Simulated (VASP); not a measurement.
Rh, 1 atom in the cell. The structure is cubic, space group Im-3m (No. 229). Conventional cell: a = 3.018 Å, b = 3.018 Å, c = 3.018 Å, α = 90.00°, β = 90.00°, γ = 90.00°. Rh (site symmetry m-3m) has 14 Rh at 2.61 to 3.02 Å within 3.4 Å.  This cell differs from its parent crystal: volume scaled by 0.95.

```yaml
Program: VASP 6.6.1
Task: single point
Functional: PBE
Potentials_or_basis: VASP PAW PBE potentials, release 64 (Rh_pv)
Cutoff: 520 eV
k_mesh: 16 × 16 × 16
Occupations: fermi-dirac, width 0.05 eV
Spin: no spin polarisation
Dipole_correction: no
Further_INCAR_settings: ALGO = Normal; EDIFF = 1e-06; NBANDS = 14
```

Potentials or basis: VASP PAW PBE potentials, release 64 (Rh_pv).

Run with:

```console
$ cat potpaw_PBE.64/Rh_pv/POTCAR > POTCAR
$ mpirun -np 1 vasp_std > vasp.out
```

Hardware: 1 thread of AMD EPYC 7R13 (shared host).

Estimate the wall time of this run.

It took 41 s on 1 thread of AMD EPYC 7R13, with other jobs on the host, peak memory 0.11 GiB. Counts: scf iterations 11, k points 145.
